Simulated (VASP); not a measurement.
# ZnSe (gw) (Imm2) in VASP: notebook

ZnSe (gw) is run at these levels: PBEsol; tasks: single point.

All numbers are computed with VASP 6.6.1; they aren't measurements. Logs are shortened: lines on timing, memory, paths and dates and some standing lists are left out, and cuts for length are marked.

## Step 1: The cell of the first run

Symmetry: Imm2, No. 44, orthorhombic system. Conventional cell: a = 3.954 Å, b = 4.023 Å, c = 5.690 Å, α = 90.00°, β = 90.00°, γ = 90.00°. Zn (site symmetry mm2) has 4 Se at 2.45 Å within 3.2 Å. Within 3.2 Å of Se (site symmetry mm2) lie 4 Zn at 2.45 Å.

## Step 2: Single point, PBEsol

INCAR

```
ALGO = Normal
EDIFF = 1E-6
ENCUT = 500
GGA = PS
GGA_COMPAT = False
ISIF = 2
ISMEAR = 0
LASPH = True
LCHARG = True
LELF = True
LREAL = False
LVHAR = True
LWAVE = False
NBANDS = 16
NELM = 120
PREC = Accurate
SIGMA = 0.01
```

KPOINTS

```
k-points
0
Gamma
  4 4 4
```

POSCAR

```
ZnSe
1.0
   -0.0243380785      2.8205311101      2.8448691885
    2.8205311101     -0.0243380785      2.8448691885
    2.7961930316      2.7961930316      0.0000000000
Zn Se
1 1
Direct
   -0.0014418196     -0.0014418196      0.0014418196
    0.2514418196      0.2514418196      0.2485581804
```

Potentials or basis: VASP PAW PBE potentials, release 64 (Zn, Se).

Started as:

```console
$ cat potpaw_PBE.64/Zn/POTCAR potpaw_PBE.64/Se/POTCAR > POTCAR
$ mpirun -np 1 vasp_std > vasp.out
```

OUTCAR:

```text
EDIFF = 1E-6
   ENCUT = 500
   GGA = PS
   ISIF = 2
   ISMEAR = 0
   LASPH = True
   LREAL = False
   NELM = 120
   PREC = Accurate

 ion  position               nearest neighbor table
   1  0.999  0.999  0.001-   2 2.45   2 2.45   2 2.45   2 2.45
   2  0.251  0.251  0.249-   1 2.45   1 2.45   1 2.45   1 2.45

  LATTYP: Found a body centered orthorhombic cell.
 ALAT       =     3.9544141083
 B/A-ratio  =     1.0174080103
 C/A-ratio  =     1.4388322065

  Lattice vectors:

 A1 = (   0.0243380785,  -2.8205311101,  -2.8448691885)
 A2 = (  -0.0243380785,   2.8205311101,  -2.8448691885)
 A3 = (   2.8205311101,  -0.0243380785,   2.8448691885)

Analysis of symmetry for initial positions (statically):
=====================================================================
 Subroutine PRICEL returns:
 Original cell was already a primitive cell.

 Routine SETGRP: Setting up the symmetry group for a
 body centered orthorhombic supercell.

 Subroutine GETGRP returns: Found  4 space group operations
 (whereof  4 operations were pure point group operations)
 out of a pool of  8 trial point group operations.

The static configuration has the point symmetry C_2v.

Analysis of symmetry for dynamics (positions and initial velocities):
=====================================================================
 Subroutine PRICEL returns:
 Original cell was already a primitive cell.

 Routine SETGRP: Setting up the symmetry group for a
 body centered orthorhombic supercell.

 Subroutine GETGRP returns: Found  4 space group operations
 (whereof  4 operations were pure point group operations)
 out of a pool of  8 trial point group operations.

The dynamic configuration has the point symmetry C_2v.

 Subroutine INISYM returns: Found  4 space group operations
 (whereof  4 operations are pure point group operations),
 and found     1 'primitive' translations

----------------------------------------------------------------------------------------

                                     Primitive cell

  volume of cell :      45.2608

  direct lattice vectors                    reciprocal lattice vectors
    -0.024338078  2.820531110  2.844869189    -0.175755006  0.175755006  0.175755006
     2.820531110 -0.024338078  2.844869189     0.175755006 -0.175755006  0.175755006
     2.796193032  2.796193032  0.000000000     0.178814550  0.178814550 -0.175755006

  length of vectors
     4.006153864  4.006153864  3.954414108     0.304416599  0.304416599  0.307959590

  position of ions in fractional coordinates (direct lattice)
     0.998558180  0.998558180  0.001441820
     0.251441820  0.251441820  0.248558180

  ion indices of the primitive-cell ions
   primitive index   ion index
                 1           1
                 2           2

----------------------------------------------------------------------------------------

 KPOINTS: k-points

Automatic generation of k-mesh.
 Grid dimensions read from file:
 generate k-points for:    4    4    4

 Generating k-lattice:

  Cartesian coordinates                     Fractional coordinates (reciprocal lattice)
    -0.043938751  0.043938751  0.043938751     0.250000000  0.000000000  0.000000000
     0.043938751 -0.043938751  0.043938751     0.000000000  0.250000000  0.000000000
     0.044703638  0.044703638 -0.043938751     0.000000000  0.000000000  0.250000000

  Length of vectors
     0.076104150  0.076104150  0.076989897

  Shift w.r.t. Gamma in fractional coordinates (k-lattice)
     0.000000000  0.000000000  0.000000000

 Subroutine IBZKPT returns following result:
 ===========================================

 Found     18 irreducible k-points:

 Following reciprocal coordinates:
            Coordinates               Weight
  0.000000  0.000000  0.000000      1.000000
  0.250000  0.000000  0.000000      4.000000
  0.500000  0.000000  0.000000      2.000000
  0.250000  0.250000  0.000000      2.000000
  0.500000  0.250000  0.000000      4.000000
 -0.250000  0.250000  0.000000      2.000000
[... 10 lines left out ...]
  0.250000  0.250000  0.500000      2.000000
 -0.250000  0.250000  0.500000      2.000000
   k-points           NKPTS =     18   k-points in BZ     NKDIM =     18   number of bands    NBANDS=     16
   number of dos      NEDOS =    301   number of ions     NIONS =      2
   total plane-waves  NPLWV =  27000
   dimension x,y,z NGX =    30 NGY =   30 NGZ =   30
   dimension x,y,z NGXF=    60 NGYF=   60 NGZF=   60
   ions per type =               1   1
   NGX,Y,Z   is equivalent  to a cutoff of  12.45, 12.45, 12.61 a.u.
   NGXF,Y,Z  is equivalent  to a cutoff of  24.90, 24.90, 25.22 a.u.
 SYSTEM =  unknown system
   PREC   = accura    normal or accurate (medium, high low for compatibility)
   ISTART =      0    job   : 0-new  1-cont  2-samecut
   ICHARG =      2    charge: 1-file 2-atom 10-const
   ISPIN  =      1    spin polarized calculation?
   LNONCOLLINEAR =      F non collinear calculations
   LSORBIT =      F    spin-orbit coupling
   LASPH  =      T    aspherical Exc in radial PAW
   ENCUT  =  500.0 eV  36.75 Ry    6.06 a.u.   7.30  7.30  7.21*2*pi/ulx,y,z
   NELM   =    120;   NELMIN=  2; NELMDL= -5     # of ELM steps
   EDIFF  = 0.1E-05   stopping-criterion for ELM
   LREAL  =      F    real-space projection
   EDIFFG = 0.1E-04   stopping-criterion for IOM
   NSW    =      0    number of steps for IOM
   IBRION =     -1    ionic relax: 0-MD 1-quasi-New 2-CG
   NFREE  =      0    steps in history (QN), initial steepest desc. (CG)
   ISIF   =      2    stress and relaxation
   ISYM   =      2    0-nonsym 1-usesym 2-fastsym
   POTIM  = 0.5000    time-step for ionic-motion
   TEBEG  =    0.0;   TEEND  =   0.0 temperature during run
   PSTRESS=    0.0 pullay stress
   NELECT =      18.0000    total number of electrons
   NUPDOWN=      -1.0000    fix difference up-down
   EMIN   =  10.00;   EMAX   =-10.00  energy-range for DOS
   EFERMI =   0.00;   METHOD = LEGACY
   ISMEAR =     0;   SIGMA  =   0.01  broadening in eV -4-tet -1-fermi 0-gaus
   EFERMI_NEDOS =   21; number of points for ismear=-14 and -15
   IALGO  =     38    algorithm
   IMIX   =      4    mixing-type and parameters
     AMIX     =   0.40;   BMIX     =  1.00
     AMIX_MAG =   1.60;   BMIX_MAG =  1.00
  volume/ion in A,a.u.               =      22.63       152.72
  Fermi-wavevector in a.u.,A,eV,Ry     =   1.203904  2.275048 19.720068  1.449384
  Thomas-Fermi vector in A             =   2.339644
   LORBIT       =      0    0 simple, 1 ext, 2 COOP (PROOUT), +10 PAW based schemes
   GGA     = PS    functional components
   LHFCALC =     F    Hartree Fock is set to
   AEXX    =    0.0000 exact exchange contribution
   IVDW    =     0    specifies the selected vdW correction
   LEPSILON=     F    determine dielectric tensor
   LRPA    =     F    only Hartree local field effects (RPA)
 non-spin polarized calculation
 Gauss-broadening in eV      SIGMA  =   0.01
  energy-cutoff  :      500.00
  volume of cell :       45.26
 maximum number of plane-waves:      1167
 NGX is ok and might be reduce to    30
   NGX = 15   NGY = 15   NGZ = 15

 number of electron      18.0000006 magnetization

 Free energy of the ion-electron system (eV)
  ---------------------------------------------------
  ext. energy  EPLUGINS =         0.00000000
  ---------------------------------------------------
  free energy    TOTEN  =        -6.69860530 eV

  energy without entropy =       -6.69860530  energy(sigma->0) =       -6.69860530

 E-fermi :   1.7156     XC(G=0):  -9.5385

 val. band max:        1.6319933583   @ k =   0.0000   0.0000   0.0000
 cond. band min:       2.7428274931   @ k =   0.0000   0.0000   0.0000
 fundamental gap:      1.1108341349
 Fermi energy:         1.7156351587

 k-point     1 :       0.0000    0.0000    0.0000
  band No.  band energies     occupation
      1     -11.7484      2.00000
      2      -5.0412      2.00000
      3      -5.0411      2.00000
      4      -5.0328      2.00000
      5      -4.6664      2.00000
      6      -4.6645      2.00000
[... 8 lines left out ...]
     15      12.9075      0.00000
     16      13.0716      0.00000

 k-point     2 :       0.2500    0.0000    0.0000
  band No.  band energies     occupation
      1     -11.3834      2.00000
      2      -4.9903      2.00000
      3      -4.9829      2.00000
      4      -4.9822      2.00000
      5      -4.6665      2.00000
      6      -4.6644      2.00000
[... 8 lines left out ...]
     15      12.0362      0.00000
     16      12.1298      0.00000

 k-point     3 :       0.5000    0.0000    0.0000
  band No.  band energies     occupation
      1     -10.9515      2.00000
      2      -4.9519      2.00000
      3      -4.9465      2.00000
      4      -4.6485      2.00000
      5      -4.6466      2.00000
      6      -4.5104      2.00000
[... 8 lines left out ...]
     15      14.4838      0.00000
     16      14.6887      0.00000

 k-point     4 :       0.2500    0.2500    0.0000
  band No.  band energies     occupation
      1     -11.2571      2.00000
      2      -5.0569      2.00000
      3      -4.9258      2.00000
      4      -4.9234      2.00000
      5      -4.6943      2.00000
      6      -4.6407      2.00000
[... 8 lines left out ...]
     15      13.9316      0.00000
     16      15.1707      0.00000
[... 210 lines left out ...]
 k-point    16 :       0.5000    0.0000    0.5000
  band No.  band energies     occupation
      1     -10.6560      2.00000
      2      -5.0181      2.00000
      3      -4.7864      2.00000
      4      -4.7790      2.00000
      5      -4.6156      2.00000
      6      -4.4812      2.00000
[... 8 lines left out ...]
     15      15.4559      0.00000
     16      15.8919      0.00000

 k-point    17 :       0.2500    0.2500    0.5000
  band No.  band energies     occupation
      1     -10.9410      2.00000
      2      -4.9442      2.00000
      3      -4.9180      2.00000
      4      -4.7914      2.00000
      5      -4.6807      2.00000
      6      -4.6017      2.00000
[... 8 lines left out ...]
     15      13.7110      0.00000
     16      15.6474      0.00000

 k-point    18 :      -0.2500    0.2500    0.5000
  band No.  band energies     occupation
      1     -10.6512      2.00000
      2      -4.9219      2.00000
      3      -4.8334      2.00000
      4      -4.7030      2.00000
      5      -4.6953      2.00000
      6      -4.3560      2.00000
[... 8 lines left out ...]
     15      15.3403      0.00000
     16      15.6126      0.00000

------------------------ aborting loop because EDIFF is reached ----------------------------------------

  FORCE on cell =-STRESS in cart. coord.  units (eV):
  Direction    XX          YY          ZZ          XY          YZ          ZX
  --------------------------------------------------------------------------------------
  -------------------------------------------------------------------------------------
  Total       -0.0232159     -0.0232159     -0.1153987      0.1933397      0.0000000      0.0000000
  in kB       -0.8218171     -0.8218171     -4.0849780      6.8439975      0.0000000      0.0000000
  external PRESSURE =      -1.9095374 kB  Pullay stress =       0.0000000 kB

 VOLUME and BASIS-vectors are now :
 -----------------------------------------------------------------------------
  energy-cutoff  :      500.00
  volume of cell :       45.26
      direct lattice vectors                 reciprocal lattice vectors
    -0.024338078  2.820531110  2.844869189    -0.175755006  0.175755006  0.175755006
     2.820531110 -0.024338078  2.844869189     0.175755006 -0.175755006  0.175755006
     2.796193032  2.796193032  0.000000000     0.178814550  0.178814550 -0.175755006

 POSITION                                       TOTAL-FORCE (eV/Angst)
 -----------------------------------------------------------------------------------
      2.79619      2.79619      5.68153         0.000000      0.000000     -0.000118
      1.39810      1.39810      1.43064        -0.000000     -0.000000      0.000118
 -----------------------------------------------------------------------------------
    total drift:                               -0.000002     -0.000002      0.000321

  FREE ENERGIE OF THE ION-ELECTRON SYSTEM (eV)
  ---------------------------------------------------
  free  energy   TOTEN  =        -6.6986052973 eV

  energy  without entropy=       -6.6986052973  energy(sigma->0) =       -6.69860530
```

Wall time 8.9 s (1 thread of Intel Xeon 6975P-C (Granite Rapids), shared host); peak memory 0.17 GiB.

What came out:

```
Free energy            : -6.6986 eV
Pressure               : -0.2 GPa
Band gap on the k mesh : 1.11 eV, direct
```

Levels at points of the mesh, in eV from the valence-band top:
| k point | band 5 | band 6 | band 7 | band 8 | band 9 | band 10 | band 11 | band 12 | band 13 | band 14 |
| --- | --- | --- | --- | --- | --- | --- | --- | --- | --- | --- |
| (0.00, 0.00, 0.00) | -6.30 | -6.30 | -0.10 | -0.09 | 0.00 | 1.11 | 5.54 | 5.65 | 5.75 | 9.68 |
| (0.50, 0.00, 0.00) | -6.28 | -6.14 | -5.41 | -0.97 | -0.86 | 2.43 | 6.21 | 6.32 | 8.35 | 10.75 |
| (0.50, 0.50, 0.00) | -6.25 | -6.12 | -4.93 | -2.36 | -2.17 | 2.73 | 3.37 | 10.53 | 11.12 | 11.15 |
| (0.00, 0.00, 0.50) | -6.28 | -6.13 | -5.38 | -0.98 | -0.98 | 2.31 | 6.15 | 6.18 | 8.33 | 10.78 |
| (0.50, 0.00, 0.50) | -6.25 | -6.11 | -4.88 | -2.32 | -2.31 | 2.73 | 3.26 | 10.56 | 11.07 | 11.22 |

Caveat: the k points lie up to 0.48 Å⁻¹ apart; the PAW data sets were made with another functional, which shifts forces and pressure a little.

## Step 3: Single point, PBEsol

INCAR

```
SYSTEM = ZnSe
PREC = Accurate
ENCUT = 500
EDIFF = 1E-6
ISMEAR = 0
SIGMA = 0.01
LREAL = .False.
LASPH = .True.
NELM = 120
ALGO = Normal
ISIF = 2
LWAVE = .False.
LCHARG = .True.
GGA = PS
LELF = .True.
LVHAR = .True.
NBANDS = 16
GGA_COMPAT = .False.
```

KPOINTS

```
Automatic mesh
0
Gamma
  4 4 4
  0 0 0
```

POSCAR is that of step 2.

Potentials or basis: VASP PAW PBE potentials, release 64 (Zn, Se).

Started as:

```console
$ cat potpaw_PBE.64/Zn/POTCAR potpaw_PBE.64/Se/POTCAR > POTCAR
$ mpirun -np 1 vasp_std > vasp.out
```

Run time: 7 s. Hardware: 1 thread of Intel Xeon 6975P-C (Granite Rapids), shared host; peak memory 0.16 GiB.

Results (log left out):

```yaml
Free_energy: -6.6986 eV
Pressure: -0.2 GPa
Band_gap_on_the_k_mesh: 1.11 eV, direct
```

Stress tensor (GPa, compression positive):
```
-0.08  0.68  0.00
 0.68 -0.08  0.00
 0.00  0.00 -0.41
```

Levels at points of the mesh, in eV from the valence-band top:
| k point | band 6 | band 7 | band 8 | band 9 | band 10 | band 11 | band 12 | band 13 |
| --- | --- | --- | --- | --- | --- | --- | --- | --- |
| (0.00, 0.00, 0.00) | -6.30 | -0.10 | -0.09 | 0.00 | 1.11 | 5.54 | 5.65 | 5.75 |
| (0.50, 0.00, 0.00) | -6.14 | -5.41 | -0.97 | -0.86 | 2.43 | 6.21 | 6.32 | 8.35 |
| (0.50, 0.50, 0.00) | -6.12 | -4.93 | -2.36 | -2.17 | 2.73 | 3.37 | 10.53 | 11.12 |
| (0.00, 0.00, 0.50) | -6.13 | -5.38 | -0.98 | -0.98 | 2.31 | 6.15 | 6.18 | 8.33 |
| (0.50, 0.00, 0.50) | -6.11 | -4.88 | -2.32 | -2.31 | 2.73 | 3.26 | 10.56 | 11.07 |

Caveat: the k points lie up to 0.48 Å⁻¹ apart; the PAW data sets were made with another functional, which shifts forces and pressure a little.
